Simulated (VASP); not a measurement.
CrI3: single point with PBE+D3(BJ)+U

The system is CrI3.

```
Cr I
1.0
     3.42584    1.97791    6.38847
    -3.42584    1.97791    6.38847
     0.00000   -3.95582    6.38847
Cr I
2 6
Direct
  0.16583 0.16583 0.16583
  0.83417 0.83417 0.83417
  0.75918 0.07350 0.41993
  0.41993 0.75918 0.07350
  0.07350 0.41993 0.75918
  0.58007 0.24082 0.92650
  0.92650 0.58007 0.24082
  0.24082 0.92650 0.58007
```

```yaml
Program: VASP 6.6.1
Task: single point
Functional: PBE
Dispersion: D3(BJ)
Potentials_or_basis: VASP PAW PBE potentials, release 64 (Cr_pv, I)
Cutoff: 520 eV
k_mesh: 4 × 4 × 4
Occupations: gaussian, width 0.05 eV
Spin: collinear spin
Starting_moments: "[3.8, 3.8, -0.19, -0.19, -0.19, -0.19, -0.19, -0.19] μB"
Hubbard_terms: Cr d U = 3.7 eV
```

```
Pressure                                              : 0.6 GPa
Largest force                                         : 0.052 eV/Å
Band gap on the k mesh                                : 0.70 eV (least direct gap 1.03 eV)
Net moment                                            : 6.00 μB per cell
Site moments                                          : Cr +3.37; I -0.14 μB
Valence electrons inside the program's atomic spheres : Cr 10.45; I 4.31
Dispersion energy per atom                            : -0.378 eV
```

Forces in eV/Å, atoms in the order of the input:
```
Cr   0.000  0.000  0.011
Cr   0.000  0.000 -0.011
I    0.036  0.002  0.037
I   -0.020  0.030  0.037
I   -0.016 -0.032  0.037
I    0.020 -0.030 -0.037
I    0.016  0.032 -0.037
I   -0.036 -0.002 -0.037
```

Stress tensor (GPa, compression positive):
```
0.48 0.00 0.00
0.00 0.48 0.00
0.00 0.00 0.70
```

Levels at points of the mesh, in eV from the valence-band top:
Spin up:
| k point | band 33 | band 34 | band 35 | band 36 | band 37 | band 38 | band 39 | band 40 |
| --- | --- | --- | --- | --- | --- | --- | --- | --- |
| (0.00, 0.00, 0.00) | -0.57 | -0.12 | -0.12 | 0.00 | 1.07 | 1.07 | 1.24 | 1.24 |
| (0.50, 0.00, 0.00) | -1.12 | -0.76 | -0.49 | -0.33 | 0.88 | 0.99 | 1.10 | 1.27 |
| (0.50, 0.50, 0.00) | -1.13 | -0.83 | -0.77 | -0.41 | 0.77 | 0.91 | 1.14 | 1.24 |
| (0.50, 0.50, 0.50) | -0.97 | -0.97 | -0.32 | -0.32 | 0.70 | 0.70 | 1.34 | 1.34 |
Spin down:
```
           k point  band 27  band 28  band 29  band 30  band 31  band 32  band 33  band 34
(0.00, 0.00, 0.00)    -0.71    -0.25    -0.25    -0.13     3.01     3.01     3.09     3.19
(0.50, 0.00, 0.00)    -1.23    -0.87    -0.77    -0.50     2.67     2.89     3.16     3.25
(0.50, 0.50, 0.00)    -1.33    -0.95    -0.92    -0.54     2.66     2.95     3.11     3.19
(0.50, 0.50, 0.50)    -0.87    -0.87    -0.45    -0.45     3.03     3.03     3.07     3.19
```

Eigenvalues of the final occupation matrices:
```
    site  spin  trace               eigenvalues
site 1 d     1   3.66  0.45 0.45 0.92 0.92 0.92
site 1 d     2   0.36  0.02 0.02 0.02 0.14 0.14
site 2 d     1   3.66  0.45 0.45 0.92 0.92 0.92
site 2 d     2   0.36  0.02 0.02 0.02 0.14 0.14
```

Wall time 18 min on 1 thread of Intel(R) Xeon(R) Processor (Emerald Rapids), with other jobs on the host, peak memory 0.69 GiB.

Caveat: spin-orbit coupling is left out, which moves the levels of the heavy elements. A k mesh can miss the band edges.
